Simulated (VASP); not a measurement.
# HfC (Imm2) in VASP: single point with HSE06

Aim: the single point of HfC with HSE06.

Everything below comes from runs of VASP 6.6.1. Logs are shortened: lines on timing, memory, paths and dates and some standing lists are left out, and cuts for length are marked.

### 1 The cell of the first run

Symmetry: Imm2, No. 44, orthorhombic system. The conventional cell has a = 2.793 Å, b = 4.994 Å, c = 3.695 Å, α = 90.00°, β = 90.00°, γ = 90.00°. Hf (site symmetry mm2) has 2 C at 1.80 Å within 2.4 Å. C (site symmetry mm2) has 2 Hf at 1.80 Å within 2.4 Å.

### 2 Single point, HSE06

File POSCAR:

```
HfC
1.0
   -1.3966732300      2.4971805100      1.8473367300
    1.3966732300     -2.4971805100      1.8473367300
    1.3966732300      2.4971805100     -1.8473367300
Hf C
1 1
Direct
    0.9847118300      0.9847118300      0.0000000000
    0.6794548300      0.1794548300      0.5000000000
```

File INCAR.step1:

```
SYSTEM = HfC
ALGO     = Normal         ! electronic algorithm
EDIFF    = 1E-5           ! SCF threshold, eV
ENCUT    = 520            ! plane-wave cutoff, eV
GGA      = PE             ! functional
ISIF     = 2              ! what is computed and relaxed
ISMEAR   = -1             ! smearing method
LASPH    = .TRUE.         ! aspherical terms in the spheres
LCHARG   = .FALSE.        ! write CHGCAR
LREAL    = .FALSE.        ! projectors in reciprocal space
LWAVE    = .TRUE.         ! write WAVECAR
NBANDS   = 14             ! bands
NELM     = 80             ! most SCF steps
PREC     = Accurate       ! precision mode
SIGMA    = 0.05           ! smearing width, eV
```

File INCAR.step2:

```
SYSTEM = HfC
ALGO     = Normal         ! electronic algorithm
EDIFF    = 1E-6           ! SCF threshold, eV
ENCUT    = 520            ! plane-wave cutoff, eV
GGA      = PE             ! functional
HFSCREEN = 0.2079         ! screening, 1/A
ISIF     = 2              ! what is computed and relaxed
ISMEAR   = -1             ! smearing method
ISTART   = 1            
LASPH    = .TRUE.         ! aspherical terms in the spheres
LCHARG   = .FALSE.        ! write CHGCAR
LHFCALC  = .TRUE.         ! exact exchange
LREAL    = .FALSE.        ! projectors in reciprocal space
LWAVE    = .FALSE.        ! write WAVECAR
NBANDS   = 14             ! bands
NELM     = 80             ! most SCF steps
PREC     = Accurate       ! precision mode
PRECFOCK = Normal       
SIGMA    = 0.05           ! smearing width, eV
```

File KPOINTS:

```
k-points
0
G
  6 6 6
  0 0 0
```

Potentials or basis: VASP PAW PBE potentials, release 64 (Hf_pv, C).

On the command line:

```sh
cat potpaw_PBE.64/Hf_pv/POTCAR potpaw_PBE.64/C/POTCAR > POTCAR
cp INCAR.step1 INCAR
mpirun -np 1 vasp_std > vasp.out
cp INCAR.step2 INCAR
mpirun -np 1 vasp_std > vasp.out
```

OUTCAR:

```text
SYSTEM = HfC
   EDIFF = 1E-6
   ENCUT = 520
   GGA = PE
   HFSCREEN = 0.2079
   ISIF = 2
   ISMEAR = -1
   ISTART = 1
   LASPH = .TRUE.
   LHFCALC = .TRUE.
   LREAL = .FALSE.
   NELM = 80
   PREC = Accurate
   PRECFOCK = Normal

 ion  position               nearest neighbor table
   1  0.985  0.985  0.000-   2 1.80   2 1.80   2 2.60   2 2.60   2 2.92   2 2.92
   2  0.679  0.179  0.500-   1 1.80   1 1.80   1 2.60   1 2.60   1 2.92   1 2.92

  LATTYP: Found a body centered orthorhombic cell.
 ALAT       =     2.7933464600
 B/A-ratio  =     1.3226692474
 C/A-ratio  =     1.7879490036

  Lattice vectors:

 A1 = (   1.3966732300,  -2.4971805100,  -1.8473367300)
 A2 = (  -1.3966732300,  -2.4971805100,   1.8473367300)
 A3 = (  -1.3966732300,   2.4971805100,  -1.8473367300)

Analysis of symmetry for initial positions (statically):
=====================================================================
 Subroutine PRICEL returns:
 Original cell was already a primitive cell.

 Routine SETGRP: Setting up the symmetry group for a
 body centered orthorhombic supercell.

 Subroutine GETGRP returns: Found  4 space group operations
 (whereof  4 operations were pure point group operations)
 out of a pool of  8 trial point group operations.

The static configuration has the point symmetry C_2v.

Analysis of symmetry for dynamics (positions and initial velocities):
=====================================================================
 Subroutine PRICEL returns:
 Original cell was already a primitive cell.

 Routine SETGRP: Setting up the symmetry group for a
 body centered orthorhombic supercell.

 Subroutine GETGRP returns: Found  4 space group operations
 (whereof  4 operations were pure point group operations)
 out of a pool of  8 trial point group operations.

The dynamic configuration has the point symmetry C_2v.

 Subroutine INISYM returns: Found  4 space group operations
 (whereof  4 operations are pure point group operations),
 and found     1 'primitive' translations

----------------------------------------------------------------------------------------

                                     Primitive cell

  volume of cell :      25.7722

  direct lattice vectors                    reciprocal lattice vectors
    -1.396673230  2.497180510  1.847336730     0.000000000  0.200225814  0.270659914
     1.396673230 -2.497180510  1.847336730     0.357993544  0.000000000  0.270659914
     1.396673230  2.497180510 -1.847336730     0.357993544  0.200225814  0.000000000

  length of vectors
     3.405768578  3.405768578  3.405768578     0.336670708  0.448794125  0.410182587

  position of ions in fractional coordinates (direct lattice)
     0.984711830  0.984711830  0.000000000
     0.679454830  0.179454830  0.500000000

  ion indices of the primitive-cell ions
   primitive index   ion index
                 1           1
                 2           2

----------------------------------------------------------------------------------------

 KPOINTS: k-points

Automatic generation of k-mesh.
 Grid dimensions read from file:
 generate k-points for:    6    6    6

 Generating k-lattice:

  Cartesian coordinates                     Fractional coordinates (reciprocal lattice)
     0.000000000  0.033370969  0.045109986     0.166666667  0.000000000  0.000000000
     0.059665591  0.000000000  0.045109986     0.000000000  0.166666667  0.000000000
     0.059665591  0.033370969  0.000000000     0.000000000  0.000000000  0.166666667

  Length of vectors
     0.056111785  0.074799021  0.068363764

  Shift w.r.t. Gamma in fractional coordinates (k-lattice)
     0.000000000  0.000000000  0.000000000

 Subroutine IBZKPT returns following result:
 ===========================================

 Found     46 irreducible k-points:

 Following reciprocal coordinates:
            Coordinates               Weight
  0.000000  0.000000  0.000000      1.000000
  0.166667  0.000000 -0.000000      4.000000
  0.333333  0.000000 -0.000000      4.000000
  0.500000  0.000000 -0.000000      2.000000
  0.000000  0.166667 -0.000000      4.000000
  0.166667  0.166667 -0.000000      8.000000
[... 16 lines left out ...]
 -0.166667  0.166667  0.166667      2.000000
  0.166667  0.333333  0.166667      4.000000
 [... further k-points ...]
   k-points           NKPTS =     46   k-points in BZ     NKDIM =    216   number of bands    NBANDS=     14
   number of dos      NEDOS =    301   number of ions     NIONS =      2
   total plane-waves  NPLWV =  21952
   dimension x,y,z NGX =    28 NGY =   28 NGZ =   28
   dimension x,y,z NGXF=    56 NGYF=   56 NGZF=   56
   ions per type =               1   1
   NGX,Y,Z   is equivalent  to a cutoff of  13.67, 13.67, 13.67 a.u.
   NGXF,Y,Z  is equivalent  to a cutoff of  27.34, 27.34, 27.34 a.u.
 SYSTEM =  HfC
   PREC   = accura    normal or accurate (medium, high low for compatibility)
   ISTART =      1    job   : 0-new  1-cont  2-samecut
   ICHARG =      0    charge: 1-file 2-atom 10-const
   ISPIN  =      1    spin polarized calculation?
   LNONCOLLINEAR =      F non collinear calculations
   LSORBIT =      F    spin-orbit coupling
   LASPH  =      T    aspherical Exc in radial PAW
   ENCUT  =  520.0 eV  38.22 Ry    6.18 a.u.   6.33  6.33  6.33*2*pi/ulx,y,z
   NELM   =     80;   NELMIN=  2; NELMDL=  0     # of ELM steps
   EDIFF  = 0.1E-05   stopping-criterion for ELM
   LREAL  =      F    real-space projection
   EDIFFG = 0.1E-04   stopping-criterion for IOM
   NSW    =      0    number of steps for IOM
   IBRION =     -1    ionic relax: 0-MD 1-quasi-New 2-CG
   NFREE  =      0    steps in history (QN), initial steepest desc. (CG)
   ISIF   =      2    stress and relaxation
   ISYM   =      3    0-nonsym 1-usesym 2-fastsym
   POTIM  = 0.5000    time-step for ionic-motion
   TEBEG  =    0.0;   TEEND  =   0.0 temperature during run
   PSTRESS=    0.0 pullay stress
   NELECT =      14.0000    total number of electrons
   NUPDOWN=      -1.0000    fix difference up-down
   EMIN   =  10.00;   EMAX   =-10.00  energy-range for DOS
   EFERMI =   0.00;   METHOD = LEGACY
   ISMEAR =    -1;   SIGMA  =   0.05  broadening in eV -4-tet -1-fermi 0-gaus
   EFERMI_NEDOS =   21; number of points for ismear=-14 and -15
   IALGO  =     38    algorithm
   IMIX   =      1    mixing-type and parameters
     AMIX     =   0.40;   BMIX     =  1.00
     AMIX_MAG =   1.60;   BMIX_MAG =  1.00
  volume/ion in A,a.u.               =      12.89        86.96
  Fermi-wavevector in a.u.,A,eV,Ry     =   1.335777  2.524252 24.276872  1.784300
  Thomas-Fermi vector in A             =   2.464455
   LORBIT       =      0    0 simple, 1 ext, 2 COOP (PROOUT), +10 PAW based schemes
   GGA     = PE    functional components
   LHFCALC =     T    Hartree Fock is set to
   PRECFOCK=normal    Normal, Fast or Accurate (Low or Medium for compatibility)
   ENCUT4O =  -1.0   cutoff for four orbital integrals eV
   NKREDX  =     1    reduce k-point grid by
   NKREDY  =     1    reduce k-point grid by
   NKREDZ  =     1    reduce k-point grid by
   AEXX    =    0.2500 exact exchange contribution
   HFSCREEN=    0.2079 screening length (either q_TF or 0.3 A-1)
   HFSCREENC=   0.2079 screening length for correlation (either q_TF or 0.3 A-1)
   ENCUTFOCK=  -1.0 apply spherical cutoff to Coloumb kernel
   IVDW    =     0    specifies the selected vdW correction
   LEPSILON=     F    determine dielectric tensor
   LRPA    =     F    only Hartree local field effects (RPA)
 non-spin polarized calculation
  energy-cutoff  :      520.00
  volume of cell :       25.77
 maximum number of plane-waves:       719
 NGX is ok and might be reduce to    28

 number of electron      14.0000001 magnetization

 Free energy of the ion-electron system (eV)
  ---------------------------------------------------
  ext. energy  EPLUGINS =         0.00000000
  ---------------------------------------------------
  free energy    TOTEN  =       -19.57627039 eV

  energy without entropy =      -19.57626933  energy(sigma->0) =      -19.57626986

 E-fermi :   5.9224     XC(G=0):  -9.7359

 val. band max:        5.3785088524   @ k =   0.1667   0.3333   0.1667
 cond. band min:       6.4905472224   @ k =   0.1667   0.1667   0.1667
 fundamental gap:      1.1120383699
 Fermi energy:         5.9223720883

 k-point     1 :       0.0000    0.0000    0.0000
  band No.  band energies     occupation
      1     -26.4265      2.00000
      2     -26.1105      2.00000
      3     -25.8931      2.00000
      4      -7.8000      2.00000
      5       0.7825      2.00000
      6       2.1455      2.00000
      7       3.7734      2.00000
      8       8.3060      0.00000
      9      10.3251      0.00000
     10      11.6157      0.00000
     11      12.7420      0.00000
     12      14.0908      0.00000
     13      16.0434      0.00000
     14      17.0961      0.00000

 k-point     2 :       0.1667    0.0000   -0.0000
  band No.  band energies     occupation
      1     -26.5191      2.00000
      2     -26.1647      2.00000
      3     -25.9037      2.00000
      4      -7.2719      2.00000
      5       0.4112      2.00000
      6       1.9746      2.00000
      7       3.6053      2.00000
      8       8.0334      0.00000
      9      10.6556      0.00000
     10      11.2260      0.00000
     11      13.4293      0.00000
     12      15.5054      0.00000
     13      16.9506      0.00000
     14      17.9588      0.00000

 k-point     3 :       0.3333    0.0000   -0.0000
  band No.  band energies     occupation
      1     -26.7488      2.00000
      2     -26.2164      2.00000
      3     -25.9249      2.00000
      4      -6.0774      2.00000
      5      -0.4215      2.00000
      6       1.4698      2.00000
      7       3.2721      2.00000
      8       8.7014      0.00000
      9      10.5830      0.00000
     10      11.5594      0.00000
     11      14.6861      0.00000
     12      16.4418      0.00000
     13      17.9603      0.00000
     14      19.7492      0.00000
[... 324 lines left out ...]
 k-point    23 :      -0.1667    0.1667    0.1667
  band No.  band energies     occupation
      1     -27.3893      2.00000
      2     -26.2942      2.00000
      3     -26.0877      2.00000
      4      -5.3744      2.00000
      5       0.5047      2.00000
      6       1.9454      2.00000
      7       4.3533      2.00000
      8       7.0315      0.00000
      9       8.7203      0.00000
     10      10.8068      0.00000
     11      13.1757      0.00000
     12      16.5472      0.00000
     13      21.3779      0.00000
     14      21.4323      0.00000

 k-point    24 :       0.1667    0.3333    0.1667
  band No.  band energies     occupation
      1     -27.8051      2.00000
      2     -26.4445      2.00000
      3     -26.1668      2.00000
      4      -5.1902      2.00000
      5       1.0099      2.00000
      6       3.7586      2.00000
      7       5.3785      1.99996
      8       6.8705      0.00000
      9       8.7523      0.00000
     10      12.7895      0.00000
     11      13.0846      0.00000
     12      15.3769      0.00000
     13      16.8976      0.00000
     14      21.3581      0.00000

 [... further k-points ...]
[... 5 lines left out ...]
  --------------------------------------------------------------------------------------
  -------------------------------------------------------------------------------------
  Total       27.0290653     -4.3111891      8.6482140      0.0000000      0.0000000      0.0000000
  in kB     1680.3153969   -268.0136144    537.6333607      0.0000000      0.0000000      0.0000000
  external PRESSURE =     649.9783811 kB  Pullay stress =       0.0000000 kB

 VOLUME and BASIS-vectors are now :
 -----------------------------------------------------------------------------
  energy-cutoff  :      520.00
  volume of cell :       25.77
      direct lattice vectors                 reciprocal lattice vectors
    -1.396673230  2.497180510  1.847336730     0.000000000  0.200225814  0.270659914
     1.396673230 -2.497180510  1.847336730     0.357993544  0.000000000  0.270659914
     1.396673230  2.497180510 -1.847336730     0.357993544  0.200225814  0.000000000

 POSITION                                       TOTAL-FORCE (eV/Angst)
 -----------------------------------------------------------------------------------
      0.00000      0.00000      3.63819         0.000000      0.000000     11.916535
      0.00000      2.49718      0.66303        -0.000000     -0.000000    -11.916535
 -----------------------------------------------------------------------------------
    total drift:                                0.000000     -0.000000      0.000249

  FREE ENERGIE OF THE ION-ELECTRON SYSTEM (eV)
  ---------------------------------------------------
  free  energy   TOTEN  =       -19.5762703860 eV

  energy  without entropy=      -19.5762693328  energy(sigma->0) =      -19.57626986
```

Wall time 50 min (1 thread of Intel Xeon 6975P-C (Granite Rapids), shared host); peak memory 0.27 GiB.

Results:

```
Free energy            : -19.5763 eV
Pressure               : 65.0 GPa
Largest force          : 11.917 eV/Å
Band gap on the k mesh : 1.11 eV (least direct gap 1.49 eV)
```

Forces in eV/Å, atoms in the order of the input:
```
Hf    0.000   0.000  11.917
C     0.000   0.000 -11.917
```

Stress tensor (GPa, compression positive):
```
168.03   0.00   0.00
  0.00 -26.80   0.00
  0.00   0.00  53.76
```

Levels at points of the mesh, in eV from the valence-band top:
| k point | band 5 | band 6 | band 7 | band 8 | band 9 | band 10 |
| --- | --- | --- | --- | --- | --- | --- |
| (0.00, 0.00, 0.00) | -4.60 | -3.23 | -1.61 | 2.93 | 4.95 | 6.24 |
| (0.50, 0.00, 0.00) | -6.32 | -4.20 | -2.27 | 4.07 | 5.54 | 6.79 |
| (0.00, 0.50, 0.00) | -4.24 | -1.89 | -0.04 | 2.89 | 5.12 | 6.48 |
| (0.50, 0.50, 0.00) | -6.15 | -2.73 | -2.52 | 4.23 | 5.90 | 6.06 |
| (0.50, 0.50, 0.50) | -5.58 | -3.65 | -1.06 | 3.95 | 6.95 | 8.07 |

Caveat: the k points lie up to 0.43 Å⁻¹ apart; the PAW data sets were made with another functional, which shifts forces and pressure a little; spin-orbit coupling is left out, which moves the levels of the heavy elements. A k mesh can miss the band edges.
